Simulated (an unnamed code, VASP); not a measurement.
# TiSO in VASP and in the unnamed code

Contents of INCAR:

```
SYSTEM = TiSO
PREC     = Accurate       ! precision mode
ENCUT    = 520            ! plane-wave cutoff, eV
EDIFF    = 1E-6           ! SCF threshold, eV
ISMEAR   = 0              ! smearing method
SIGMA    = 0.01           ! smearing width, eV
LREAL    = .FALSE.        ! projectors in reciprocal space
LASPH    = .TRUE.         ! aspherical terms in the spheres
NELM     = 120            ! most SCF steps
ALGO     = Normal         ! electronic algorithm
ISIF     = 2              ! what is computed and relaxed
LWAVE    = .FALSE.        ! write WAVECAR
LCHARG   = .TRUE.         ! write CHGCAR
LDIPOL   = .TRUE.       
IDIPOL   = 3            
DIPOL    = 0.5 0.5 0.305
GGA      = PS             ! functional
LELF     = .TRUE.         ! ELF
LVHAR    = .TRUE.       
LVACPOTAV= .TRUE.       
NBANDS   = 19             ! bands
GGA_COMPAT= .FALSE.      
NELMDL   = -8
```

KPOINTS

```
regular mesh
0
G
  6 6 1
  0 0 0
```

The input POSCAR:

```
TiSO
1.0
    3.1667696418      0.0000000000      0.0000000000
   -1.5833848209      2.7425029577      0.0000000000
    0.0000000000      0.0000000000     29.5360470112
Ti O S
1 1 1
Direct
    0.0000000000      0.0000000000      0.3136102055
    0.3333333333      0.6666666667      0.3402049802
    0.6666666667      0.3333333333      0.2603220375
```

Input for the unnamed code:

```yaml
crystal:
  lattice:
    - [3.1667696418, 0.0, 0.0]
    - [-1.5833848209, 2.7425029577, 0.0]
    - [0.0, 0.0, 29.5360470112]
  atoms:
    - { symbol: Ti, position: [0.0, 0.0, 0.3136102055] }
    - { symbol: O, position: [0.3333333333, 0.6666666667, 0.3402049802] }
    - { symbol: S, position: [0.6666666667, 0.3333333333, 0.2603220375] }
  periodic: [true, true, false]
kpoints:
  mp_grid: { grid: [6, 6, 1] }
hamiltonian:
  xc: pbesol
scf:
  occupations: { method: fixed }
  n_extra_bands: 4
output:
  forces: true
  stress: true
  eigenvalues: true
```

Alike in both runs: task single point; functional PBEsol; k mesh 6 × 6 × 1; no spin polarisation.

|  | VASP | unnamed code |
| --- | --- | --- |
| version | VASP 6.6.1 | unnamed code |
| potentials or method | VASP PAW PBE potentials, release 64 (Ti_sv, O, S) | plane waves, PAW |
| plane-wave cutoff (eV) | 520 | 420 |
| occupations | gaussian, width 0.01 eV | fixed |
| valence electrons in the cell | 24 | 24 |

The unnamed code gave:

```
gap on the k mesh at the Fermi level (eV) : 0.57
rms of the force components (eV/Å)        : 0.073
```

**Question.** Which values does VASP return?

**Answer.** gap on the k mesh at the Fermi level (eV): 0.56; rms of the force components (eV/Å): 0.061.

VASP's potentials were made for PBE, not for PBEsol. Atom by atom the forces differ by 0.013 eV/Å (rms over components).

Time and hardware:

- unnamed code: 2.3 s of wall time on 4 threads of an Arm Neoverse N1, started by `dft run input.yaml --threads 4 --pin off --max-ram 4608MiB --backend cpu --events-out ev --progress --plain --runs-dir out`.

Each time is that of a single run on a shared host, so it is rough. A time includes anything else that the run computed. The unnamed code was a development build.
